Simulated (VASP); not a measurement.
Input of a VASP 6.6.1 run:

INCAR

```
SYSTEM = NaH
PREC = Accurate
ENCUT = 520
EDIFF = 1E-6
ISMEAR = 0
SIGMA = 0.05
LREAL = .False.
LASPH = .True.
NELM = 60
ALGO = Normal
ISIF = 2
LWAVE = .False.
LCHARG = .False.
GGA = CA
NBANDS = 11
```

KPOINTS

```
Automatic mesh
0
Gamma
  12 12 12
  0 0 0
```

File POSCAR:

```
NaH
1.0
    2.9954986561      0.3601625950      0.3601625950
    0.3601625950      2.9954986561      0.3601625950
    0.3601625950      0.3601625950      2.9954986561
Na H
1 1
Direct
    0.0000000000      0.0000000000      0.0000000000
    0.5000000000      0.5000000000      0.5000000000
```

Potentials or basis: VASP PAW LDA potentials, release 64 (Na_pv, H).

Run with:

```sh
$ cat potpaw_LDA.64/Na_pv/POTCAR potpaw_LDA.64/H/POTCAR > POTCAR
$ mpirun -np 1 vasp_std > vasp.out
```

(1) What does it give for the pressure?

(2) Predict the band gap on the k mesh.

## Answers

(1) -0.8 GPa.

(2) 1.95 eV (least direct gap 4.28 eV).

Timing: the LDA single point behind this (2 atoms in its input) took 28 s of wall time on one MPI rank of Intel Xeon Platinum 8259CL (Skylake/Cascade Lake). The host was shared, so the time is rough.
